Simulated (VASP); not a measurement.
# MnO2 (P-3m1) in VASP: notebook, part 2 of 2

VASP 6.6.1.

### 3 Single point, LDA

This run uses another cell than the first one, of 10.84 Å³/atom.

The input, INCAR:

```
SYSTEM = MnO2
PREC = Accurate
ENCUT = 520
EDIFF = 1E-6
ISMEAR = -1
SIGMA = 0.03
LREAL = .False.
LASPH = .True.
NELM = 80
ALGO = Normal
ISIF = 2
LWAVE = .False.
LCHARG = .False.
GGA = CA
NBANDS = 20
```

The input, KPOINTS:

```
regular mesh
0
Gamma
  11 11 6
  0 0 0
```

The input, POSCAR:

```
MnO2
1.0
    2.8565781804      0.0000000000      0.0000000000
   -1.4282890902      2.4738692722      0.0000000000
    0.0000000000      0.0000000000      4.6013740589
Mn O
1 2
Direct
    0.0000000000      0.0000000000      0.5000000000
    0.6666666667      0.3333333333      0.2937074300
    0.3333333333      0.6666666667      0.7062925700
```

Potentials or basis: VASP PAW LDA potentials, release 64 (Mn_pv, O).

Run with:

```bash
> cat potpaw_LDA.64/Mn_pv/POTCAR potpaw_LDA.64/O/POTCAR > POTCAR
> mpirun -np 1 vasp_std > vasp.out
```

OUTCAR:

```text
SYSTEM = MnO2
   PREC = Accurate
   ENCUT = 520
   EDIFF = 1E-6
   ISMEAR = -1
   LREAL = .False.
   LASPH = .True.
   NELM = 80
   ISIF = 2
   GGA = CA

 ion  position               nearest neighbor table
   1  0.000  0.000  0.500-   2 1.90   3 1.90   2 1.90   3 1.90   2 1.90   3 1.90
   2  0.667  0.333  0.294-   1 1.90   1 1.90   1 1.90
   3  0.333  0.667  0.706-   1 1.90   1 1.90   1 1.90

  LATTYP: Found a hexagonal cell.
 ALAT       =     2.8565781804
 C/A-ratio  =     1.6107992739

  Lattice vectors:

 A1 = (   2.8565781804,   0.0000000000,   0.0000000000)
 A2 = (  -1.4282890902,   2.4738692722,   0.0000000000)
 A3 = (   0.0000000000,   0.0000000000,   4.6013740589)

Analysis of symmetry for initial positions (statically):
=====================================================================
 Subroutine PRICEL returns:
 Original cell was already a primitive cell.

 Routine SETGRP: Setting up the symmetry group for a
 hexagonal supercell.

 Subroutine GETGRP returns: Found 12 space group operations
 (whereof 12 operations were pure point group operations)
 out of a pool of 24 trial point group operations.

The static configuration has the point symmetry D_3d.

[... 161 lines left out ...]

 E-fermi :   3.1778     XC(G=0): -11.4593

 val. band max:        3.1672696096   @ k =   0.2727   0.1818   0.1667
 cond. band min:       3.1797644206   @ k =   0.3636   0.1818   0.0000
 fundamental gap:      0.0124948109
 Fermi energy:         3.1778466067

 k-point     1 :       0.0000    0.0000    0.0000
  band No.  band energies     occupation
      1     -45.2284      2.00000
      2     -45.2284      2.00000
      3     -45.0442      2.00000
      4     -16.4968      2.00000
      5     -14.1512      2.00000
      6      -3.0454      2.00000
[... 541 lines left out ...]
     19      17.3075      0.00000
     20      18.9031      0.00000

 [... further k-points ...]

------------------------ aborting loop because EDIFF is reached ----------------------------------------

  FORCE on cell =-STRESS in cart. coord.  units (eV):
  Direction    XX          YY          ZZ          XY          YZ          ZX
  --------------------------------------------------------------------------------------
  -------------------------------------------------------------------------------------
  Total       -4.2894022     -4.2894022     -1.9595960     -0.0000000      0.0000000      0.0000000
  in kB     -211.3474203   -211.3474203    -96.5532143     -0.0000000      0.0000000      0.0000000
  external PRESSURE =    -173.0826850 kB  Pullay stress =       0.0000000 kB

 VOLUME and BASIS-vectors are now :
 -----------------------------------------------------------------------------
  energy-cutoff  :      520.00
  volume of cell :       32.52
      direct lattice vectors                 reciprocal lattice vectors
     2.856578180  0.000000000  0.000000000     0.350069187  0.202112539  0.000000000
    -1.428289090  2.473869272  0.000000000     0.000000000  0.404225078  0.000000000
     0.000000000  0.000000000  4.601374059     0.000000000  0.000000000  0.217326387

 POSITION                                       TOTAL-FORCE (eV/Angst)
 -----------------------------------------------------------------------------------
      0.00000      0.00000      2.30069         0.000000      0.000000      0.000000
      1.42829      0.82462      1.35146        -0.000000      0.000000      0.841835
     -0.00000      1.64925      3.24992         0.000000     -0.000000     -0.841835
 -----------------------------------------------------------------------------------
    total drift:                               -0.000000      0.000000      0.000000

  FREE ENERGIE OF THE ION-ELECTRON SYSTEM (eV)
  ---------------------------------------------------
  free  energy   TOTEN  =       -25.3363485855 eV

  energy  without entropy=      -25.3214532694  energy(sigma->0) =      -25.32890093
```

stdout:

```text
POSCAR found type information on POSCAR MnO
 POSCAR found :  2 types and       3 ions
 scaLAPACK will be used
 LDA part: xc-table for (Slater(with rela. corr.)+CA(PZ))
 , standard interpolation
 POSCAR, INCAR and KPOINTS ok, starting setup
 FFT: planning ... GRIDC
 FFT: planning ... GRID_SOFT
 FFT: planning ... GRID
 WAVECAR not read
 entering main loop
```

It took 46 s on 1 thread of AMD EPYC 7R13 (Zen 3), shared host; peak memory 0.14 GiB.

What came out:

* Free energy: -25.3363 eV
* Pressure: -17.3 GPa
* Largest force: 0.842 eV/Å
* Band gap on the k mesh: zero (an odd number of electrons rules out a gap without spin polarisation)

Forces on the atoms (eV/Å):
```
Mn   0.000  0.000  0.000
O    0.000  0.000  0.842
O    0.000  0.000 -0.842
```

Stress tensor (GPa, compression positive):
```
-21.13   0.00   0.00
  0.00 -21.13   0.00
  0.00   0.00  -9.66
```

Caveat: the cell stands under tension; an odd number of electrons without spin polarisation forces a metal; a magnetic or distorted state may lie lower; the run has no spin polarisation; semilocal functionals often make such compounds metallic where correlation or magnetic order opens a gap, which also shifts bond lengths. With open d or f shells a metallic result of LDA can be an artefact of self-interaction; +U or a hybrid may open a gap.

### 4 Single point, LDA (11.49 Å³/atom)

This run uses another cell than the first one, of 11.49 Å³/atom.

The input, INCAR:

```
SYSTEM = MnO2
PREC = Accurate ; ENCUT = 520
EDIFF = 1E-6 ; ISMEAR = -1
SIGMA = 0.03 ; LREAL = .False.
LASPH = .True. ; NELM = 60
ALGO = Normal ; ISIF = 2
LWAVE = .False. ; LCHARG = .False.
GGA = CA ; NBANDS = 20
```

KPOINTS is that of step 3.

The input, POSCAR:

```
MnO2
1.0
    2.9126037410      0.0000000000      0.0000000000
   -1.4563018705      2.5223888309      0.0000000000
    0.0000000000      0.0000000000      4.6916199912
Mn O
1 2
Direct
    0.0000000000      0.0000000000      0.5000000000
    0.6666666667      0.3333333333      0.2937074300
    0.3333333333      0.6666666667      0.7062925700
```

Potentials or basis: VASP PAW LDA potentials, release 64 (Mn_pv, O).

Run with:

```bash
> cat potpaw_LDA.64/Mn_pv/POTCAR potpaw_LDA.64/O/POTCAR > POTCAR
> mpirun -np 1 vasp_std > vasp.out
```

OUTCAR:

```text
SYSTEM = MnO2
   PREC = Accurate
   ENCUT = 520
   EDIFF = 1E-6
   ISMEAR = -1
   LREAL = .False.
   LASPH = .True.
   NELM = 60
   ISIF = 2
   GGA = CA

 ion  position               nearest neighbor table
   1  0.000  0.000  0.500-   2 1.94   3 1.94   2 1.94   3 1.94   2 1.94   3 1.94
   2  0.667  0.333  0.294-   1 1.94   1 1.94   1 1.94
   3  0.333  0.667  0.706-   1 1.94   1 1.94   1 1.94

  LATTYP: Found a hexagonal cell.
 ALAT       =     2.9126037410
 C/A-ratio  =     1.6107992739

  Lattice vectors:
[... 743 lines left out ...]

  FORCE on cell =-STRESS in cart. coord.  units (eV):
  Direction    XX          YY          ZZ          XY          YZ          ZX
  --------------------------------------------------------------------------------------
  -------------------------------------------------------------------------------------
  Total       -6.6356888     -6.6356888     -3.4256449      0.0000000      0.0000000      0.0000000
  in kB     -308.4468428   -308.4468428   -159.2343113      0.0000000      0.0000000      0.0000000
  external PRESSURE =    -258.7093323 kB  Pullay stress =       0.0000000 kB

 VOLUME and BASIS-vectors are now :
 -----------------------------------------------------------------------------
  energy-cutoff  :      520.00
  volume of cell :       34.47
      direct lattice vectors                 reciprocal lattice vectors
     2.912603741  0.000000000  0.000000000     0.343335410  0.198224791  0.000000000
    -1.456301870  2.522388831  0.000000000     0.000000000  0.396449583  0.000000000
     0.000000000  0.000000000  4.691619991     0.000000000  0.000000000  0.213145993

 POSITION                                       TOTAL-FORCE (eV/Angst)
 -----------------------------------------------------------------------------------
      0.00000      0.00000      2.34581         0.000000      0.000000      0.000000
      1.45630      0.84080      1.37796         0.000000      0.000000      1.574884
     -0.00000      1.68159      3.31366        -0.000000      0.000000     -1.574884
 -----------------------------------------------------------------------------------
    total drift:                               -0.000000      0.000000      0.000000

  FREE ENERGIE OF THE ION-ELECTRON SYSTEM (eV)
  ---------------------------------------------------
  free  energy   TOTEN  =       -25.0721574376 eV

  energy  without entropy=      -25.0561783052  energy(sigma->0) =      -25.06416787
```

OSZICAR:

```text
N       E                     dE             d eps       ncg     rms          rms(c)
DAV:   1     0.248068146352E+03    0.24807E+03   -0.14732E+04  3360   0.141E+03
DAV:   2    -0.156786377633E+02   -0.26375E+03   -0.25156E+03  3612   0.395E+02
DAV:   3    -0.330741944960E+02   -0.17396E+02   -0.17231E+02  3836   0.111E+02
DAV:   4    -0.332745027657E+02   -0.20031E+00   -0.20016E+00  3644   0.131E+01
DAV:   5    -0.332764971316E+02   -0.19944E-02   -0.19943E-02  3740   0.132E+00    0.275E+01
DAV:   6    -0.414652208900E+02   -0.81887E+01   -0.22364E+02  4008   0.100E+02    0.521E+01
DAV:   7    -0.259498585570E+02    0.15515E+02   -0.14029E+02  3756   0.986E+01    0.938E+00
DAV:   8    -0.250805748457E+02    0.86928E+00   -0.49074E+00  3768   0.192E+01    0.185E+00
DAV:   9    -0.250867384185E+02   -0.61636E-02   -0.19478E-01  3616   0.372E+00    0.123E+00
DAV:  10    -0.250733417173E+02    0.13397E-01   -0.87467E-02  3756   0.290E+00    0.511E-01
DAV:  11    -0.250725328200E+02    0.80890E-03   -0.15404E-02  3868   0.117E+00    0.192E-01
DAV:  12    -0.250724226542E+02    0.11017E-03   -0.62692E-03  4004   0.615E-01    0.202E-01
DAV:  13    -0.250721605923E+02    0.26206E-03   -0.10578E-03  3808   0.283E-01    0.380E-02
DAV:  14    -0.250721570904E+02    0.35018E-05   -0.75181E-05  3612   0.725E-02    0.824E-03
DAV:  15    -0.250721574376E+02   -0.34718E-06   -0.71492E-06  3648   0.288E-02
   1 F= -.25072157E+02 E0= -.25064168E+02  d E =-.159791E-01
```

Wall time 45 s (1 thread of AMD EPYC 7R13 (Zen 3), shared host); peak memory 0.14 GiB.

What came out:

```
Free energy            : -25.0722 eV
Pressure               : -25.9 GPa
Largest force          : 1.575 eV/Å
Band gap on the k mesh : zero (an odd number of electrons rules out a gap without spin polarisation)
```

Forces in eV/Å, atoms in the order of the input:
```
Mn   0.000  0.000  0.000
O    0.000  0.000  1.575
O    0.000  0.000 -1.575
```

Stress tensor (GPa, compression positive):
```
-30.84   0.00   0.00
  0.00 -30.84   0.00
  0.00   0.00 -15.92
```

Caveat: the cell stands under tension; an odd number of electrons without spin polarisation forces a metal; a magnetic or distorted state may lie lower; the run has no spin polarisation; semilocal functionals often make such compounds metallic where correlation or magnetic order opens a gap, which also shifts bond lengths.

### 5 Single point, LDA (12.14 Å³/atom)

This run uses another cell than the first one, of 12.14 Å³/atom.

The input, INCAR:

```
SYSTEM = MnO2
PREC = Accurate
ENCUT = 520
EDIFF = 1E-6
ISMEAR = -1
SIGMA = 0.03
LREAL = .FALSE.
LASPH = .TRUE.
NELM = 80
ALGO = Normal
ISIF = 2
LWAVE = .FALSE.
LCHARG = .FALSE.
NBANDS = 20
```

The input, KPOINTS:

```
regular mesh
0
G
  11 11 6
  0 0 0
```

The input, POSCAR:

```
MnO2
1.0
    2.9665530707      0.0000000000      0.0000000000
   -1.4832765353      2.5691103209      0.0000000000
    0.0000000000      0.0000000000      4.7785215322
Mn O
1 2
Direct
    0.0000000000      0.0000000000      0.5000000000
    0.6666666667      0.3333333333      0.2937074300
    0.3333333333      0.6666666667      0.7062925700
```

Run with:

```bash
> cat potpaw_LDA.64/Mn_pv/POTCAR potpaw_LDA.64/O/POTCAR > POTCAR
> mpirun -np 1 vasp_std > vasp.out
```

Wall time 49 s (1 thread of AMD EPYC 7R13 (Zen 3), shared host); peak memory 0.15 GiB.

The run converged. Its results:

```
Free energy            : -24.7201 eV
Pressure               : -32.0 GPa
Largest force          : 2.144 eV/Å
Band gap on the k mesh : zero (an odd number of electrons rules out a gap without spin polarisation)
```

Forces on the atoms (eV/Å):
```
Mn   0.000  0.000  0.000
O    0.000  0.000  2.144
O    0.000  0.000 -2.144
```

Stress tensor (GPa, compression positive):
```
-37.69   0.00   0.00
  0.00 -37.69   0.00
  0.00   0.00 -20.51
```

Levels at points of the mesh, in eV from the Fermi level:
| k point | band 9 | band 10 | band 11 | band 12 | band 13 | band 14 | band 15 | band 16 | band 17 | band 18 |
| --- | --- | --- | --- | --- | --- | --- | --- | --- | --- | --- |
| (0.00, 0.00, 0.00) | -1.57 | -1.57 | -1.30 | -0.70 | -0.70 | 0.73 | 2.84 | 2.84 | 6.16 | 9.68 |
| (0.00, 0.00, 0.50) | -2.42 | -1.61 | -1.61 | -0.71 | -0.71 | 0.86 | 2.88 | 2.88 | 8.22 | 8.29 |

Caveat: the cell stands under tension; an odd number of electrons without spin polarisation forces a metal; a magnetic or distorted state may lie lower; the run has no spin polarisation; semilocal functionals often make such compounds metallic where correlation or magnetic order opens a gap, which also shifts bond lengths. With open d or f shells a metallic result of LDA can be an artefact of self-interaction; +U or a hybrid may open a gap.

### 6 The runs side by side

```tsv
cell	gap on the mesh (eV)	pressure (GPa)	largest force (eV/Å)
a = 2.798, b = 2.798, c = 4.507 Å, angles 90.0, 90.0, 120.0°, 3 atoms	none	-5.0	0.10
a = 2.857, b = 2.857, c = 4.601 Å, angles 90.0, 90.0, 120.0°, 3 atoms	none	-17.3	0.84
a = 2.913, b = 2.913, c = 4.692 Å, angles 90.0, 90.0, 120.0°, 3 atoms	none	-25.9	1.57
a = 2.967, b = 2.967, c = 4.779 Å, angles 90.0, 90.0, 120.0°, 3 atoms	none	-32.0	2.14
```

Alike in all rows: task single point; level LDA; potentials or basis VASP PAW LDA potentials, release 64 (Mn_pv, O); no spin polarisation; k mesh 11 × 11 × 6; cutoff (eV) 520; smearing fermi-dirac 0.03 eV.

Caveats: the cell stands under tension; an odd number of electrons without spin polarisation forces a metal; a magnetic or distorted state may lie lower; the run has no spin polarisation; semilocal functionals often make such compounds metallic where correlation or magnetic order opens a gap, which also shifts bond lengths.

Absolute energies hang on the potentials; compare differences alone.
